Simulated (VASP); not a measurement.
A run of VASP 6.6.1 is set up as follows.

The input INCAR:

```
PREC     = Accurate       # precision mode
ENCUT    = 600            # plane-wave cutoff, eV
EDIFF    = 1E-6           # SCF threshold, eV
ISMEAR   = -1             # smearing method
SIGMA    = 0.05           # smearing width, eV
LREAL    = False          # projectors in reciprocal space
LASPH    = True           # aspherical terms in the spheres
NELM     = 120            # most SCF steps
ALGO     = Normal         # electronic algorithm
ISIF     = 2              # what is computed and relaxed
LWAVE    = False          # write WAVECAR
LCHARG   = False          # write CHGCAR
GGA      = PS             # functional
NBANDS   = 18             # bands
GGA_COMPAT= False
```

File KPOINTS:

```
Automatic mesh
0
Gamma
  10 10 6
```

POSCAR

```
Cu
1.0
    2.4825610585      0.0000000000      0.0000000000
   -1.2412805293      2.1499609431      0.0000000000
    0.0000000000      0.0000000000      4.0298008636
Cu
2
Direct
    0.3333333333      0.6666666667      0.2500000000
    0.6666666667      0.3333333333      0.7500000000
```

Potentials or basis: VASP PAW PBE potentials, release 64 (Cu).

Run with:

```bash
$ cat potpaw_PBE.64/Cu/POTCAR > POTCAR
$ mpirun -np 1 vasp_std > vasp.out
```

Predict the pressure.

10.8 GPa.

Estimate the band gap on the k mesh.

zero (bands 11 and 12 overlap by 5.31 eV).

Stress tensor (GPa, compression positive):
```
10.85  0.00  0.00
 0.00 10.85  0.00
 0.00  0.00 10.72
```

Caveat: the cell stands under pressure; the PAW data sets were made with another functional, which shifts forces and pressure a little.

The PBEsol single point behind this (2 atoms in its input) needed 16 s (wall time) on one MPI rank of Intel Xeon 8481C. The host was shared, so the time is rough.
